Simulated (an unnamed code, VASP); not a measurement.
# Sb2Se3: VASP beside the unnamed code

```
Sb Se
1.0
     4.10776    0.00000    0.00000
    -2.05388    3.55742    0.00000
     0.00000    0.00000   10.20667
Sb Se
2 3
Direct
  0.66667 0.33333 0.81600
  0.33333 0.66667 0.18400
  0.66667 0.33333 0.32955
  0.33333 0.66667 0.67045
  0.00000 0.00000 0.00000
```

Change from the starting cell: species swapped into the Sm2O3 type (P-3m1, No. 164).

Alike in both runs: functional PBE; k mesh 3 × 3 × 2; occupations gaussian, width 0.15 eV; no spin polarisation.

The unnamed code relaxed the structure, and its values are those at the end. VASP's run is a single point on that final structure, the one shown.

```csv
,VASP,unnamed code
version,VASP 6.6.1,unnamed code
potentials or method,"VASP PAW PBE potentials, release 64 (Sb, Se), cutoff 500 eV","scalar-relativistic, plane waves, PAW"
valence electrons in the cell,28,78
```

```tsv
	VASP	unnamed code	unnamed code less VASP
gap on the k mesh at the Fermi level (eV)	0.38	0.38	+0.003
least direct gap on the mesh (eV)	0.38	0.38	+0.003
pressure (GPa)	0.1	0.1	+0.05
rms of the force components (eV/Å)	0.005	0.003	-0.0023
```

VASP's potentials hold 28 valence electrons a cell and the unnamed code's 78, so a difference there can come from the potentials and not from the codes.

The k mesh is coarse, so the values compare programs but aren't converged. Neither program's run includes spin-orbit coupling.

Cost of the runs:

- unnamed code: 28 s of wall time on 1 thread of an Intel Xeon 6975P-C (Granite Rapids), started by `dft run input.yaml --threads 1 --pin off --max-ram 2560MiB --backend cpu --events-out ev --progress --plain --runs-dir out`.

Each time is that of a single run on a shared host, so it is rough. The unnamed code's time covers its whole relaxation, of 16 steps. The unnamed code was a development build. These times show the scale of the cost.
